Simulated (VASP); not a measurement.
# NbIn2Se3 (R-3m) in VASP: single point with PBE

Aim: the single point of NbIn2Se3 with PBE.

Everything below comes from runs of VASP 6.6.1. Logs are shortened: lines on timing, memory, paths and dates and some standing lists are left out, and cuts for length are marked.

## 1. The cell of the first run

The structure is trigonal, space group R-3m (No. 166). The conventional cell has a = 7.252 Å, b = 7.252 Å, c = 10.127 Å, α = 90.00°, β = 90.00°, γ = 120.00°. Nb (site symmetry -3m) has 6 Se at 2.69 Å and 2 In at 3.61 Å within 3.7 Å. Within 3.7 Å of In (site symmetry 3m) lie 3 Se at 2.84 Å and 1 In at 2.90 Å and 1 Nb at 3.61 Å. Within 3.7 Å of Se (site symmetry 2/m) lie 2 Nb at 2.69 Å and 2 In at 2.84 Å and 4 Se at 3.63 Å.

The cell was generated, and may not be a known phase.

## 2. Single point, PBE

INCAR reads:

```
PREC     = Accurate       # precision mode
ENCUT    = 500            # plane-wave cutoff, eV
EDIFF    = 1E-6           # SCF threshold, eV
ISMEAR   = 0              # smearing method
SIGMA    = 0.15           # smearing width, eV
LREAL    = F              # projectors in reciprocal space
LASPH    = T              # aspherical terms in the spheres
NELM     = 120            # most SCF steps
ALGO     = Normal         # electronic algorithm
ISIF     = 2              # what is computed and relaxed
LWAVE    = F              # write WAVECAR
LCHARG   = T              # write CHGCAR
GGA      = PE             # functional
LELF     = T              # ELF
LVHAR    = T            
NBANDS   = 38             # bands
GGA_COMPAT= F
```

KPOINTS reads:

```
Automatic mesh
0
Gamma
  3 3 3
```

POSCAR reads:

```
NbIn2Se3
1.0
    3.6260124320      2.0934792526      3.3757700657
   -3.6260124320      2.0934792526      3.3757700657
    0.0000000000     -4.1869585085      3.3757700637
Nb In Se
1 2 3
Direct
    0.5000000000      0.5000000000      0.5000000000
    0.8567617085      0.8567617085      0.8567617085
    0.1432382915      0.1432382915      0.1432382915
    0.5000000000      0.0000000000      0.5000000000
    0.5000000000      0.5000000000      0.0000000000
    0.0000000000      0.5000000000      0.5000000000
```

Potentials or basis: VASP PAW PBE potentials, release 64 (Nb_sv, In_d, Se).

Started as:

```bash
$ cat potpaw_PBE.64/Nb_sv/POTCAR potpaw_PBE.64/In_d/POTCAR potpaw_PBE.64/Se/POTCAR > POTCAR
$ mpirun -np 1 vasp_std > vasp.out
```

OUTCAR:

```text
PREC = Accurate
   ENCUT = 500
   EDIFF = 1E-6
   ISMEAR = 0
   LREAL = F
   LASPH = T
   NELM = 120
   ISIF = 2
   GGA = PE

 ion  position               nearest neighbor table
   1  0.500  0.500  0.500-   4 2.69   6 2.69   4 2.69   6 2.69   5 2.69   5 2.69
   2  0.857  0.857  0.857-   5 2.84   4 2.84   6 2.84   3 2.90
   3  0.143  0.143  0.143-   5 2.84   4 2.84   6 2.84   2 2.90
   4  0.500  0.000  0.500-   1 2.69   1 2.69   3 2.84   2 2.84
   5  0.500  0.500  0.000-   1 2.69   1 2.69   3 2.84   2 2.84
   6  0.000  0.500  0.500-   1 2.69   1 2.69   3 2.84   2 2.84

  LATTYP: Found a trigonal (rhomboedric) cell.
 ALAT       =     5.3783310678
 COS(alpha) =     0.0909379896

  Lattice vectors:

 A1 = (   3.6260124320,   2.0934792526,   3.3757700657)
 A2 = (  -3.6260124320,   2.0934792526,   3.3757700657)
 A3 = (   0.0000000000,  -4.1869585085,   3.3757700637)

Analysis of symmetry for initial positions (statically):
=====================================================================
 Subroutine PRICEL returns:
 Original cell was already a primitive cell.

 Routine SETGRP: Setting up the symmetry group for a
 trigonal (rhombohedral) supercell.

 Subroutine GETGRP returns: Found 12 space group operations
 (whereof 12 operations were pure point group operations)
 out of a pool of 12 trial point group operations.

The static configuration has the point symmetry D_3d.

Analysis of symmetry for dynamics (positions and initial velocities):
=====================================================================
 Subroutine PRICEL returns:
 Original cell was already a primitive cell.

 Routine SETGRP: Setting up the symmetry group for a
 trigonal (rhombohedral) supercell.

 Subroutine GETGRP returns: Found 12 space group operations
 (whereof 12 operations were pure point group operations)
 out of a pool of 12 trial point group operations.

The dynamic configuration has the point symmetry D_3d.

 Subroutine INISYM returns: Found 12 space group operations
 (whereof 12 operations are pure point group operations),
 and found     1 'primitive' translations

----------------------------------------------------------------------------------------

                                     Primitive cell

  volume of cell :     153.7525

  direct lattice vectors                    reciprocal lattice vectors
     3.626012432  2.093479253  3.375770066     0.137892522  0.079612285  0.098742902
    -3.626012432  2.093479253  3.375770066    -0.137892522  0.079612285  0.098742902
     0.000000000 -4.186958509  3.375770064     0.000000000 -0.159224570  0.098742902

  length of vectors
     5.378331068  5.378331068  5.378331068     0.187356944  0.187356944  0.187356944

  position of ions in fractional coordinates (direct lattice)
     0.500000000  0.500000000  0.500000000
     0.856761709  0.856761709  0.856761709
     0.143238291  0.143238291  0.143238291
     0.500000000  0.000000000  0.500000000
     0.500000000  0.500000000  1.000000000
     0.000000000  0.500000000  0.500000000

  ion indices of the primitive-cell ions
   primitive index   ion index
                 1           1
                 2           2
                 3           3
                 4           4
                 5           5
                 6           6

----------------------------------------------------------------------------------------

 KPOINTS: Automatic mesh

Automatic generation of k-mesh.
 Grid dimensions read from file:
 generate k-points for:    3    3    3

 Generating k-lattice:

  Cartesian coordinates                     Fractional coordinates (reciprocal lattice)
     0.045964174  0.026537428  0.032914301     0.333333333 -0.000000000  0.000000000
    -0.045964174  0.026537428  0.032914301    -0.000000000  0.333333333  0.000000000
     0.000000000 -0.053074857  0.032914301     0.000000000  0.000000000  0.333333333

  Length of vectors
     0.062452315  0.062452315  0.062452315

  Shift w.r.t. Gamma in fractional coordinates (k-lattice)
     0.000000000  0.000000000  0.000000000

 Subroutine IBZKPT returns following result:
 ===========================================

 Found      6 irreducible k-points:

 Following reciprocal coordinates:
            Coordinates               Weight
  0.000000  0.000000  0.000000      1.000000
  0.333333 -0.000000  0.000000      6.000000
  0.333333  0.333333  0.000000      6.000000
 -0.333333  0.333333  0.000000      6.000000
  0.333333  0.333333  0.333333      2.000000
 -0.333333  0.333333  0.333333      6.000000
   k-points           NKPTS =      6   k-points in BZ     NKDIM =      6   number of bands    NBANDS=     38
   number of dos      NEDOS =    301   number of ions     NIONS =      6
   total plane-waves  NPLWV =  64000
   dimension x,y,z NGX =    40 NGY =   40 NGZ =   40
   dimension x,y,z NGXF=    80 NGYF=   80 NGZF=   80
   ions per type =               1   2   3
   NGX,Y,Z   is equivalent  to a cutoff of  12.36, 12.36, 12.36 a.u.
   NGXF,Y,Z  is equivalent  to a cutoff of  24.73, 24.73, 24.73 a.u.
 SYSTEM =  unknown system
   PREC   = accura    normal or accurate (medium, high low for compatibility)
   ISTART =      0    job   : 0-new  1-cont  2-samecut
   ICHARG =      2    charge: 1-file 2-atom 10-const
   ISPIN  =      1    spin polarized calculation?
   LNONCOLLINEAR =      F non collinear calculations
   LSORBIT =      F    spin-orbit coupling
   LASPH  =      T    aspherical Exc in radial PAW
   ENCUT  =  500.0 eV  36.75 Ry    6.06 a.u.   9.81  9.81  9.81*2*pi/ulx,y,z
   NELM   =    120;   NELMIN=  2; NELMDL= -5     # of ELM steps
   EDIFF  = 0.1E-05   stopping-criterion for ELM
   LREAL  =      F    real-space projection
   EDIFFG = 0.1E-04   stopping-criterion for IOM
   NSW    =      0    number of steps for IOM
   IBRION =     -1    ionic relax: 0-MD 1-quasi-New 2-CG
   NFREE  =      0    steps in history (QN), initial steepest desc. (CG)
   ISIF   =      2    stress and relaxation
   ISYM   =      2    0-nonsym 1-usesym 2-fastsym
   POTIM  = 0.5000    time-step for ionic-motion
   TEBEG  =    0.0;   TEEND  =   0.0 temperature during run
   PSTRESS=    0.0 pullay stress
   NELECT =      57.0000    total number of electrons
   NUPDOWN=      -1.0000    fix difference up-down
   EMIN   =  10.00;   EMAX   =-10.00  energy-range for DOS
   EFERMI =   0.00;   METHOD = LEGACY
   ISMEAR =     0;   SIGMA  =   0.15  broadening in eV -4-tet -1-fermi 0-gaus
   EFERMI_NEDOS =   21; number of points for ismear=-14 and -15
   IALGO  =     38    algorithm
   IMIX   =      4    mixing-type and parameters
     AMIX     =   0.40;   BMIX     =  1.00
     AMIX_MAG =   1.60;   BMIX_MAG =  1.00
  volume/ion in A,a.u.               =      25.63       172.93
  Fermi-wavevector in a.u.,A,eV,Ry     =   1.176050  2.222412 18.818129  1.383093
  Thomas-Fermi vector in A             =   2.312420
   LORBIT       =      0    0 simple, 1 ext, 2 COOP (PROOUT), +10 PAW based schemes
   GGA     = PE    functional components
   LHFCALC =     F    Hartree Fock is set to
   AEXX    =    0.0000 exact exchange contribution
   IVDW    =     0    specifies the selected vdW correction
   LEPSILON=     F    determine dielectric tensor
   LRPA    =     F    only Hartree local field effects (RPA)
 non-spin polarized calculation
 Gauss-broadening in eV      SIGMA  =   0.15
  energy-cutoff  :      500.00
  volume of cell :      153.75
 maximum number of plane-waves:      3931
   NGX = 19   NGY = 19   NGZ = 19

 number of electron      56.9999965 magnetization

 Free energy of the ion-electron system (eV)
  ---------------------------------------------------
  ext. energy  EPLUGINS =         0.00000000
  ---------------------------------------------------
  free energy    TOTEN  =       -27.44773608 eV

  energy without entropy =      -27.36297782  energy(sigma->0) =      -27.40535695

 E-fermi :   5.7431     XC(G=0):  -9.7494

 val. band max:        5.6754500850   @ k =  -0.3333   0.3333   0.0000
 cond. band min:       5.7480221883   @ k =   0.3333  -0.0000   0.0000
 fundamental gap:      0.0725721033
 Fermi energy:         5.7431492060

 k-point     1 :       0.0000    0.0000    0.0000
  band No.  band energies     occupation
      1     -50.6943      2.00000
      2     -26.7650      2.00000
      3     -26.7650      2.00000
      4     -26.6344      2.00000
      5      -9.0294      2.00000
      6      -8.8869      2.00000
[... 30 lines left out ...]
     37       8.6304      0.00000
     38      10.0344      0.00000

 k-point     2 :       0.3333   -0.0000    0.0000
  band No.  band energies     occupation
      1     -50.6943      2.00000
      2     -26.7660      2.00000
      3     -26.7649      2.00000
      4     -26.6350      2.00000
      5      -9.0119      2.00000
      6      -8.9907      2.00000
[... 30 lines left out ...]
     37       9.5486      0.00000
     38      10.4396      0.00000

 k-point     3 :       0.3333    0.3333    0.0000
  band No.  band energies     occupation
      1     -50.6943      2.00000
      2     -26.7664      2.00000
      3     -26.7653      2.00000
      4     -26.6357      2.00000
      5      -9.0190      2.00000
      6      -8.9723      2.00000
[... 30 lines left out ...]
     37      11.1007      0.00000
     38      11.3401      0.00000

 k-point     4 :      -0.3333    0.3333    0.0000
  band No.  band energies     occupation
      1     -50.6943      2.00000
      2     -26.7664      2.00000
      3     -26.7653      2.00000
      4     -26.6357      2.00000
      5      -9.0205      2.00000
      6      -8.9594      2.00000
[... 30 lines left out ...]
     37      10.4050      0.00000
     38      10.9226      0.00000

 k-point     5 :       0.3333    0.3333    0.3333
  band No.  band energies     occupation
      1     -50.6943      2.00000
      2     -26.7663      2.00000
      3     -26.7663      2.00000
      4     -26.6363      2.00000
      5      -9.0113      2.00000
      6      -8.9791      2.00000
[... 30 lines left out ...]
     37      10.9012      0.00000
     38      10.9012      0.00000

 k-point     6 :      -0.3333    0.3333    0.3333
  band No.  band energies     occupation
      1     -50.6943      2.00000
      2     -26.7663      2.00000
      3     -26.7663      2.00000
      4     -26.6363      2.00000
      5      -9.0182      2.00000
      6      -8.9503      2.00000
[... 30 lines left out ...]
     37       9.8925      0.00000
     38      10.5143      0.00000

------------------------ aborting loop because EDIFF is reached ----------------------------------------

  FORCE on cell =-STRESS in cart. coord.  units (eV):
  Direction    XX          YY          ZZ          XY          YZ          ZX
  --------------------------------------------------------------------------------------
  -------------------------------------------------------------------------------------
  Total        0.3291307      0.3291307     -0.0552321      0.0000000      0.0000000      0.0000000
  in kB        3.4297058      3.4297058     -0.5755464      0.0000000      0.0000000      0.0000000
  external PRESSURE =       2.0946217 kB  Pullay stress =       0.0000000 kB

 VOLUME and BASIS-vectors are now :
 -----------------------------------------------------------------------------
  energy-cutoff  :      500.00
  volume of cell :      153.75
      direct lattice vectors                 reciprocal lattice vectors
     3.626012432  2.093479253  3.375770066     0.137892522  0.079612285  0.098742902
    -3.626012432  2.093479253  3.375770066    -0.137892522  0.079612285  0.098742902
     0.000000000 -4.186958509  3.375770064     0.000000000 -0.159224570  0.098742902

 POSITION                                       TOTAL-FORCE (eV/Angst)
 -----------------------------------------------------------------------------------
      0.00000     -0.00000      5.06366         0.000000     -0.000000     -0.000000
      0.00000     -0.00000      8.67669        -0.000000      0.000000     -0.008302
      0.00000     -0.00000      1.45062        -0.000000     -0.000000      0.008302
      1.81301     -1.04674      3.37577         0.000000     -0.000000     -0.000000
      0.00000      2.09348      3.37577        -0.000000     -0.000000     -0.000000
     -1.81301     -1.04674      3.37577        -0.000000     -0.000000     -0.000000
 -----------------------------------------------------------------------------------
    total drift:                                0.000000     -0.000000      0.000000

  FREE ENERGIE OF THE ION-ELECTRON SYSTEM (eV)
  ---------------------------------------------------
  free  energy   TOTEN  =       -27.4477360836 eV

  energy  without entropy=      -27.3629778150  energy(sigma->0) =      -27.40535695
```

Wall time 38 s (1 thread of Intel Xeon 8481C, shared host); peak memory 0.25 GiB.

Results:

```yaml
Free_energy: -27.4477 eV
Pressure: 0.2 GPa
Largest_force: 0.008 eV/Å
Band_gap_on_the_k_mesh: zero (an odd number of electrons rules out a gap without spin polarisation)
```

Forces in eV/Å, atoms in the order of the input:
```
Nb   0.000  0.000  0.000
In   0.000  0.000 -0.008
In   0.000  0.000  0.008
Se   0.000  0.000  0.000
Se   0.000  0.000  0.000
Se   0.000  0.000  0.000
```

Caveat: the k points lie up to 0.39 Å⁻¹ apart, too coarse for converged energies and pressures of a metal; spin-orbit coupling is left out, which moves the levels of the heavy elements; an odd number of electrons without spin polarisation forces a metal; a magnetic or distorted state may lie lower.

The gap in the log of VASP goes by the Fermi energy; the results here count the filled bands.